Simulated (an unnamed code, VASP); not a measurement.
## Two plane-wave programs on Ga2SbP

File POSCAR:

```
Ga2SbP
1.0
    4.1331455178      0.0000000000      0.0000000000
    0.0000000000      4.1331455178      0.0000000000
    0.0000000000      0.0000000000      5.8609566397
P Ga Sb
1 2 1
Direct
    0.0000000000      0.0000000000      0.0000000000
    0.0000000000      0.5000000000      0.7759653733
    0.5000000000      0.0000000000      0.2240346267
    0.5000000000      0.5000000000      0.5000000000
```

INCAR.step1

```
PREC     = Accurate       # precision mode
ENCUT    = 520            # plane-wave cutoff, eV
ISMEAR   = -1             # smearing method
SIGMA    = 0.02           # smearing width, eV
LREAL    = False          # projectors in reciprocal space
LASPH    = True           # aspherical terms in the spheres
NELM     = 80             # most SCF steps
NBANDS   = 26             # bands
GGA      = PE             # functional
ALGO     = Normal         # electronic algorithm
EDIFF    = 1E-4           # SCF threshold, eV
LWAVE    = True           # write WAVECAR
LCHARG   = False          # write CHGCAR
```

Contents of INCAR.step2:

```
PREC     = Accurate       # precision mode
ENCUT    = 520            # plane-wave cutoff, eV
EDIFF    = 1E-6           # SCF threshold, eV
ISMEAR   = -1             # smearing method
SIGMA    = 0.02           # smearing width, eV
LREAL    = False          # projectors in reciprocal space
LASPH    = True           # aspherical terms in the spheres
NELM     = 80             # most SCF steps
ALGO     = Normal         # electronic algorithm
ISIF     = 2              # what is computed and relaxed
LWAVE    = False          # write WAVECAR
LCHARG   = True           # write CHGCAR
METAGGA  = R2SCAN         # meta-GGA
LMIXTAU  = True         
LELF     = True           # ELF
LVHAR    = True         
NBANDS   = 26             # bands
ISTART   = 1
```

The input KPOINTS:

```
Automatic mesh
0
Gamma
  6 6 4
```

Input for the unnamed code:

```yaml
crystal:
  lattice:
    - [4.1331455178, 0.0, 0.0]
    - [0.0, 4.1331455178, 0.0]
    - [0.0, 0.0, 5.8609566397]
  atoms:
    - { symbol: P, position: [0.0, 0.0, 0.0] }
    - { symbol: Ga, position: [0.0, 0.5, 0.7759653733] }
    - { symbol: Sb, position: [0.5, 0.5, 0.5] }
    - { symbol: Ga, position: [0.5, 0.0, 0.2240346267] }
kpoints:
  mp_grid: { grid: [6, 6, 4] }
hamiltonian:
  xc: r2scan
scf:
  occupations: { method: fermi_dirac, width: 0.02 }
  n_extra_bands: 5
output:
  forces: true
  stress: true
  eigenvalues: true
```

Alike in both runs: task single point; functional r2SCAN; k mesh 6 × 6 × 4; occupations fermi-dirac, width 0.02 eV; no spin polarisation.

|  | VASP | unnamed code |
| --- | --- | --- |
| version | VASP 6.6.1 | unnamed code |
| potentials or method | VASP PAW PBE potentials, release 64 (P, Ga_d, Sb) | plane waves, PAW |
| plane-wave cutoff (eV) | 520 | 500 |
| valence electrons in the cell | 36 | 46 |

```csv
,VASP,unnamed code,unnamed code less VASP
pressure (GPa),-1.8,-1.9,-0.06
rms of the force components (eV/Å),0.009,0.016,+0.0074
```

VASP's potentials were made for PBE, not for r2SCAN. The functional is the same, so the differences come from potentials, cutoffs and numerics. VASP's potentials hold 36 valence electrons a cell and the unnamed code's 46, so a difference there can come from the potentials and not from the codes.

Neither program's run includes spin-orbit coupling.

How long it took:

|  | unnamed code | VASP |
| --- | --- | --- |
| wall time | 9 s | not given |
| run on | 2 threads | 1 core |
| processor | Arm Neoverse V2 | Intel Xeon 6975P-C (Granite Rapids) |
| launch command | `dft run input.yaml --threads 2 --pin off --max-ram 2764MiB --backend cpu --events-out ev --progress --plain --runs-dir out` | `mpirun -np 1 vasp_std > vasp.out` |

Each time is that of a single run on a host shared with other jobs, which can slow it. A run may also have computed things that aren't shown. The unnamed code was a development build. These times show the scale of the cost.
